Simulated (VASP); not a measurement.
LaBi:

```xyz
2
Lattice="0.0000 3.7040 3.7040 3.7040 0.0000 3.7040 3.7040 3.7040 0.0000" Properties=species:S:1:pos:R:3 pbc="T T T"
La    0.0000    0.0000    0.0000
Bi    1.8520    1.8520    1.8520
```

- Program: VASP 6.6.1
- Task: relaxation of cell and atoms
- Functional: LDA
- Potentials or basis: VASP PAW LDA potentials, release 64 (La, Bi_d)
- Cutoff: 500 eV
- k mesh: 6 × 6 × 6
- Occupations: fermi-dirac, width 0.02 eV
- Spin: no spin polarisation

At the start: pressure -2.2 GPa; volume 50.82 Å³/atom.

How do energy, volume and symmetry change on relaxing?

Over 3 steps the energy falls by 25.9 meV/atom and the volume is 47.23 Å³/atom (-7.1 %); space group F-43m (No. 216, to 0.1 Å) before and after.

Step by step:
```
step  energy change (eV)  largest force (eV/Å)  pressure (GPa)  volume (Å³)
   1              0.0000                0.0000           -2.17       101.64
   2             -0.0435                0.0000            1.04        91.83
   3             -0.0519                0.0000            0.00        94.46
```

Final structure:
```cif
data_structure
_symmetry_space_group_name_H-M 'P 1'
_symmetry_Int_Tables_number 1
_cell_length_a 5.1120
_cell_length_b 5.1120
_cell_length_c 5.1120
_cell_angle_alpha 60.000
_cell_angle_beta 60.000
_cell_angle_gamma 60.000
_cell_volume 94.46
loop_
_atom_site_label
_atom_site_type_symbol
_atom_site_fract_x
_atom_site_fract_y
_atom_site_fract_z
_atom_site_occupancy
La1 La 0.00000 0.00000 0.00000 1
Bi1 Bi 0.25000 0.25000 0.25000 1
```

Caveat: the structure was generated, so it needn't be the stable form of LaBi.

The LDA cell relaxation behind this (2 atoms in its input) took 2.7 min (wall time) on one MPI rank of Intel Xeon 8481C. Launch command: `mpirun -np 1 vasp_std > vasp.out`. The host was shared with other jobs.
